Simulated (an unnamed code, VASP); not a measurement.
**MgSe in VASP and in the unnamed code**

```xyz
2
Lattice="0.0000 2.9684 2.9684 2.9684 0.0000 2.9684 2.9684 2.9684 0.0000" Properties=species:S:1:pos:R:3 pbc="T T T"
Mg    0.0000    0.0000    0.0000
Se    1.4842    1.4842    1.4842
```

Alike in both runs: functional PBEsol; k mesh 8 × 8 × 8; occupations gaussian, width 0.02 eV; no spin polarisation.

The unnamed code relaxed the structure, and its values are those at the end. VASP's run is a single point on that final structure, the one shown.

```csv
,VASP,unnamed code
version,VASP 6.6.1,unnamed code
potentials or method,"VASP PAW PBE potentials, release 64 (Mg, Se), cutoff 600 eV","scalar-relativistic, plane waves, PAW"
valence electrons in the cell,8,26
```

```csv
,VASP,unnamed code,unnamed code less VASP
gap on the k mesh at the Fermi level (eV),2.52,2.52,-0.002
least direct gap on the mesh (eV),2.52,2.52,-0.002
pressure (GPa),0.0,0.0,0.00
```

VASP's potentials were made for PBE, not for PBEsol, and the unnamed code warns of the same on its side. VASP's potentials hold 8 valence electrons a cell and the unnamed code's 26, so a difference there can come from the potentials and not from the codes.

Time and hardware:

|  | VASP | unnamed code |
| --- | --- | --- |
| wall time | not given | 3.9 s |
| run on | 1 core | 4 threads |
| processor | Intel Xeon 8259CL | Intel Xeon Platinum 8259CL (Skylake/Cascade Lake) |
| launch command | `mpirun -np 1 vasp_std > vasp.out` | `dft run input.yaml --threads 4 --pin off --max-ram 12288MiB --backend cpu --events-out ev --progress --plain --runs-dir out` |

Each run was timed once on a shared host, so it is rough. The unnamed code's time covers its whole relaxation, of 4 steps. The unnamed code was a development build. These times show the scale of the cost.
